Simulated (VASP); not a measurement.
# CdTe (F-43m) in VASP: a series of runs, part 2 of 2

VASP 6.6.1. Earlier steps stand in the parts before.

### Step 3. Relaxation of cell and atoms, PBE, target pressure 2 GPa, at which the enthalpy is minimised

This run uses another cell than the first one, of 36.24 Å³/atom.

INCAR

```
SYSTEM = CdTe
ALGO = Normal ; EDIFF = 1E-6
EDIFFG = -0.001 ; ENCUT = 600
GGA = PE ; IBRION = 2
ISIF = 3 ; ISMEAR = 0
LASPH = .TRUE. ; LCHARG = .FALSE.
LREAL = .FALSE. ; LWAVE = .FALSE.
NELM = 60 ; NSW = 80
PREC = Accurate ; PSTRESS = 20.0
SIGMA = 0.01
```

KPOINTS

```
k-points
0
G
  10 10 10
  0 0 0
```

POSCAR

```
CdTe
1.0
    0.0000000000      3.3092645897      3.3092645897
    3.3092645897      0.0000000000      3.3092645897
    3.3092645897      3.3092645897      0.0000000000
Cd Te
1 1
Direct
    0.0000000000      0.0000000000      0.0000000000
    0.7500000000      0.7500000000      0.7500000000
```

Potentials or basis: VASP PAW PBE potentials, release 64 (Cd, Te).

Started as:

```
cat potpaw_PBE.64/Cd/POTCAR potpaw_PBE.64/Te/POTCAR > POTCAR
mpirun -np 1 vasp_std > vasp.out
```

It took 5.8 min on 1 thread of Intel Xeon Platinum 8259CL at 2.50GHz (Skylake/Cascade Lake), shared host; peak memory 0.28 GiB.

The run converged. Its results:

| Quantity | Value |
| --- | --- |
| Free energy | -4.7914 eV |
| Relaxed volume | 34.53 Å³/atom |
| Relaxed cell | a = 4.605 Å, b = 4.605 Å, c = 4.605 Å, α = 60.00°, β = 60.00°, γ = 60.00° |
| Space group after relaxing (to 0.1 Å) | F-43m (No. 216) |
| Energy change on relaxing (the run minimises the enthalpy) | +10.5 meV/atom |
| Ionic steps | 22 |
| Pressure after relaxing | 2.0 GPa |
| Band gap on the k mesh | 0.73 eV |

The path:
```
step  energy change (eV)  largest force (eV/Å)  pressure (GPa)  volume (Å³)
   1              0.0000                0.0000            0.07        72.48
   2              0.0366                0.0000            2.71        67.99
   3              0.0212                0.0000            2.01        69.04
   4              0.0204                0.0000            1.96        69.11
   5              0.0204                0.0000            1.96        69.11
   6              0.0205                0.0000            1.95        69.10
   7              0.0205                0.0000            1.96        69.10
   8              0.0205                0.0000            1.97        69.10
   9              0.0205                0.0000            1.96        69.10
  10              0.0205                0.0000            1.96        69.10
  11              0.0205                0.0000            1.96        69.10
  12              0.0205                0.0000            1.96        69.10
  13              0.0205                0.0000            1.96        69.10
  14              0.0206                0.0000            1.97        69.09
  15              0.0208                0.0000            1.98        69.08
  16              0.0211                0.0000            1.99        69.05
  17              0.0217                0.0000            2.01        69.01
  18              0.0214                0.0000            2.02        69.03
  19              0.0212                0.0000            2.01        69.04
  20              0.0211                0.0000            2.01        69.05
  21              0.0211                0.0000            2.01        69.05
  22              0.0211                0.0000            2.00        69.05
```

Final structure:
```
Cd Te
1.0
     0.00000    3.25624    3.25624
     3.25624    0.00000    3.25624
     3.25624    3.25624    0.00000
Cd Te
1 1
Cartesian
  0.0000 0.0000 0.0000
  4.8844 4.8844 4.8844
```

Levels at points of the mesh, in eV from the valence-band top:
| k point | band 5 | band 6 | band 7 | band 8 | band 9 | band 10 | band 11 | band 12 | band 13 |
| --- | --- | --- | --- | --- | --- | --- | --- | --- | --- |
| (0.00, 0.00, 0.00) | -7.99 | -7.99 | 0.00 | 0.00 | 0.00 | 0.73 | 4.61 | 4.61 | 4.61 |
| (0.50, 0.00, 0.00) | -7.98 | -7.65 | -4.34 | -0.75 | -0.75 | 1.81 | 5.19 | 5.19 | 7.07 |
| (0.50, 0.50, 0.00) | -7.96 | -7.51 | -4.24 | -1.81 | -1.81 | 2.64 | 2.67 | 8.76 | 9.06 |

Caveat: the cell is relaxed towards a set pressure, so the run minimises the enthalpy, not the energy; spin-orbit coupling is left out, which moves the levels of the heavy elements.

### Step 4. Single point, PBE

INCAR

```
SYSTEM = CdTe
PREC = Accurate
ENCUT = 520
EDIFF = 1E-7
ISMEAR = 0
SIGMA = 0.05
LREAL = .False.
LASPH = .True.
NELM = 60
ALGO = Normal
ISIF = 2
LWAVE = .False.
LCHARG = .False.
GGA = PE
NBANDS = 46
```

KPOINTS

```
regular mesh
0
Gamma
  5 7 4
  0 0 0
```

POSCAR

```
CdTe
1.0
    6.6173733688      0.0000000000      0.0000000000
    0.0000000000      3.3086866844     -3.3086866844
    0.0000000000      6.6173733688      6.6173733688
Cd Te
4 4
Direct
    0.0000000000      0.0000000000      0.0000000000
    0.5000000000      0.5000000000      0.2500000000
    0.0000000000      0.0000000000      0.5000000000
    0.5000000000      0.5000000000      0.7500000000
    0.7500000000      0.0000000000      0.7500000000
    0.2500000000      0.5000000000      0.0000000000
    0.7500000000      0.0000000000      0.2500000000
    0.2500000000      0.5000000000      0.5000000000
```

Started as:

```
cat potpaw_PBE.64/Cd/POTCAR potpaw_PBE.64/Te/POTCAR > POTCAR
mpirun -np 1 vasp_std > vasp.out
```

It took 17 min on 1 thread of Intel Xeon 8259CL, shared host; peak memory 0.58 GiB.

It converged, with:

| Property | Result |
| --- | --- |
| Free energy | -19.2493 eV |
| Pressure | 0.1 GPa |
| Band gap on the k mesh | 0.58 eV |

Levels at points of the mesh, in eV from the valence-band top:
| k point | band 32 | band 33 | band 34 | band 35 | band 36 | band 37 | band 38 | band 39 | band 40 | band 41 |
| --- | --- | --- | --- | --- | --- | --- | --- | --- | --- | --- |
| (0.00, 0.00, 0.00) | -0.71 | -0.71 | 0.00 | 0.00 | 0.00 | 0.58 | 2.67 | 2.74 | 3.01 | 3.01 |
| (0.00, 0.00, 0.50) | -1.37 | -0.68 | -0.68 | -0.17 | -0.17 | 2.11 | 2.11 | 2.92 | 2.92 | 4.44 |

Caveat: spin-orbit coupling is left out, which moves the levels of the heavy elements.

### Step 5. Relaxation of cell and atoms, PBE, target pressure 6 GPa, at which the enthalpy is minimised

This run uses another cell than the first one, of 36.24 Å³/atom.

INCAR

```
SYSTEM = CdTe
ALGO     = Normal         ! electronic algorithm
EDIFF    = 1E-7           ! SCF threshold, eV
EDIFFG   = -0.001         ! ionic threshold
ENCUT    = 600            ! plane-wave cutoff, eV
GGA      = PE             ! functional
IBRION   = 2              ! ionic algorithm
ISIF     = 3              ! what is computed and relaxed
ISMEAR   = 0              ! smearing method
LASPH    = .TRUE.         ! aspherical terms in the spheres
LCHARG   = .FALSE.        ! write CHGCAR
LREAL    = .FALSE.        ! projectors in reciprocal space
LWAVE    = .FALSE.        ! write WAVECAR
NELM     = 60             ! most SCF steps
NSW      = 80             ! ionic steps
PREC     = Accurate       ! precision mode
PSTRESS  = 60.0         
SIGMA    = 0.01           ! smearing width, eV
```

KPOINTS

```
k-points
0
G
  10 10 10
  0 0 0
```

POSCAR

```
CdTe
1.0
    0.0000000000      3.3092645899      3.3092645899
    3.3092645899      0.0000000000      3.3092645899
    3.3092645899      3.3092645899      0.0000000000
Cd Te
1 1
Direct
    0.0000000000      0.0000000000      0.0000000000
    0.7500000000      0.7500000000      0.7500000000
```

Started as:

```
cat potpaw_PBE.64/Cd/POTCAR potpaw_PBE.64/Te/POTCAR > POTCAR
mpirun -np 1 vasp_std > vasp.out
```

Run time: 2.2 min. Hardware: 1 thread of Intel Xeon 6975P-C (Granite Rapids), shared host; peak memory 0.28 GiB.

The run converged. Its results:

```
Free energy                                                : -4.6700 eV
Relaxed volume                                             : 32.01 Å³/atom
Relaxed cell                                               : a = 4.490 Å, b = 4.490 Å, c = 4.490 Å, α = 60.00°, β = 60.00°, γ = 60.00°
Space group after relaxing (to 0.1 Å)                      : F-43m (No. 216)
Energy change on relaxing (the run minimises the enthalpy) : +71.3 meV/atom
Ionic steps                                                : 6
Pressure after relaxing                                    : 6.0 GPa
Band gap on the k mesh                                     : 0.96 eV
```

The path:
```csv
step,energy change (eV),largest force (eV/Å),pressure (GPa),volume (Å³)
1,0.0000,0.0000,0.07,72.48
2,0.3965,0.0000,11.60,59.29
3,0.1406,0.0000,5.96,64.07
4,0.1466,0.0000,6.11,63.91
5,0.1396,0.0000,5.93,64.09
6,0.1425,0.0000,6.00,64.01
```

Final structure:
```
CELL_PARAMETERS angstrom
0.00000 3.17504 3.17504
3.17504 0.00000 3.17504
3.17504 3.17504 0.00000
ATOMIC_POSITIONS crystal
Cd 0.00000 0.00000 0.00000
Te 0.75000 0.75000 0.75000
```

Levels at points of the mesh, in eV from the valence-band top:
```
           k point  band 6  band 7  band 8  band 9  band 10  band 11  band 12  band 13
(0.00, 0.00, 0.00)   -8.21    0.00    0.00    0.00     0.96     4.55     4.55     4.55
(0.50, 0.00, 0.00)   -7.81   -4.79   -0.87   -0.87     1.88     5.16     5.16     7.11
(0.50, 0.50, 0.00)   -7.64   -4.62   -2.08   -2.08     2.46     2.64     9.19     9.44
```

Caveat: the cell is relaxed towards a set pressure, so the run minimises the enthalpy, not the energy; spin-orbit coupling is left out, which moves the levels of the heavy elements.

### Step 6. Overview

```csv
task,cell,k mesh,cutoff (eV),smearing,gap on the mesh (eV),pressure (GPa)
single point,"a = 4.602 Å, angles 60.0°, 2 atoms, atomic positions A",10 × 10 × 10,520,gaussian 0.01 eV,0.73,2.1
relaxation of cell and atoms,"relaxed to 2 GPa from a = 4.680 Å, angles 60.0°, 2 atoms, atomic positions A",10 × 10 × 10,600,gaussian 0.01 eV,0.73,2.0
single point,"a = 6.617, b = 4.679, c = 9.358 Å, 8 atoms, atomic positions B",5 × 7 × 4,520,gaussian 0.05 eV,0.58,0.1
relaxation of cell and atoms,"relaxed to 6 GPa from a = 4.680 Å, angles 60.0°, 2 atoms, atomic positions A",10 × 10 × 10,600,gaussian 0.01 eV,0.96,6.0
```

Alike in all rows: level PBE; potentials or basis VASP PAW PBE potentials, release 64 (Cd, Te); no spin polarisation.

Caveats: spin-orbit coupling is left out, which moves the levels of the heavy elements; the cell is relaxed towards a set pressure, so the run minimises the enthalpy, not the energy (at least some runs).

Absolute energies hang on the potentials; compare differences alone.
